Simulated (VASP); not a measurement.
A run of VASP 6.6.1 is set up as follows.

The input INCAR:

```
  PREC = Accurate
  ENCUT = 500
  EDIFF = 1E-6
  ISMEAR = -1
  SIGMA = 0.15
  LREAL = False
  LASPH = True
  NELM = 120
  ALGO = Normal
  ISIF = 2
  LWAVE = False
  LCHARG = False
  GGA = PE
  NBANDS = 19
  GGA_COMPAT = False
```

The input KPOINTS:

```
Automatic mesh
0
Gamma
  10 10 5
```

POSCAR

```
Zn
1.0
    2.6520799970      0.0000000000      0.0000000000
   -1.3260399985      2.2967688210      0.0000000000
    0.0000000000      0.0000000000      4.9326701367
Zn
2
Direct
    0.3333333333      0.6666666667      0.2500000000
    0.6666666667      0.3333333333      0.7500000000
```

Potentials or basis: VASP PAW PBE potentials, release 64 (Zn).

Command:

```console
$ cat potpaw_PBE.64/Zn/POTCAR > POTCAR
$ mpirun -np 1 vasp_std > vasp.out
```

Estimate the band gap on the k mesh.

zero (bands 12 and 13 overlap by 4.16 eV).

What does it give for the pressure?

1.0 GPa.

Stress tensor (GPa, compression positive):
```
1.00 0.00 0.00
0.00 1.00 0.00
0.00 0.00 1.11
```

Time and hardware: a run of the PBE single point behind this (2 atoms in its input) needed 14 s on one MPI rank of Intel Xeon 8481C. The host was shared, so the time is rough.
